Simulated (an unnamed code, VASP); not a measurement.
# ZnS in VASP and in the unnamed code

```
Zn S
1.0
    -3.84620    0.00000    0.00000
    -1.92310   -3.33091    0.00000
    -2.40369   -1.38777   18.89858
Zn S
6 6
Direct
  0.93582 0.93582 0.77065
  0.47747 0.47747 0.27065
  0.33855 0.33855 0.60408
  0.88020 0.88020 0.10408
  0.19964 0.19964 0.93750
  0.74129 0.74129 0.43750
  0.42540 0.42540 0.39564
  0.88375 0.88375 0.89564
  0.23087 0.23087 0.06248
  0.68922 0.68922 0.56248
  0.28657 0.28657 0.72884
  0.82822 0.82822 0.22884
```

Alike in both runs: task single point; functional PBE; k mesh 8 × 8 × 2; occupations gaussian, width 0.05 eV; no spin polarisation.

|  | VASP | unnamed code |
| --- | --- | --- |
| version | VASP 6.6.1 | unnamed code |
| potentials or method | VASP PAW PBE potentials, release 64 (Zn, S) | scalar-relativistic, plane waves, PAW |
| plane-wave cutoff (eV) | 520 | 420 |
| valence electrons in the cell | 108 | 108 |

```tsv
	VASP	unnamed code	unnamed code less VASP
gap on the k mesh at the Fermi level (eV)	2.01	2.01	-0.003
least direct gap on the mesh (eV)	2.01	2.01	-0.003
pressure (GPa)	0.1	-0.1	-0.18
traceless stress, the component that is largest in VASP (GPa)	0.58	0.59	+0.003
rms of the force components (eV/Å)	0.079	0.079	-0.0001
```

Atom by atom the forces differ by 0.001 eV/Å (rms over components). The functional is the same, so the differences come from potentials, cutoffs and numerics.

Cost of the runs:

- unnamed code: 26 s of wall time on 2 threads of an Intel Xeon Platinum 8259CL (Skylake/Cascade Lake), started by `dft run input.yaml --threads 2 --pin off --max-ram 5120MiB --backend cpu --events-out ev --progress --plain --runs-dir out`.

Each time is that of a single run on a shared host, so it is rough. A time includes anything else that the run computed. The unnamed code was a development build.
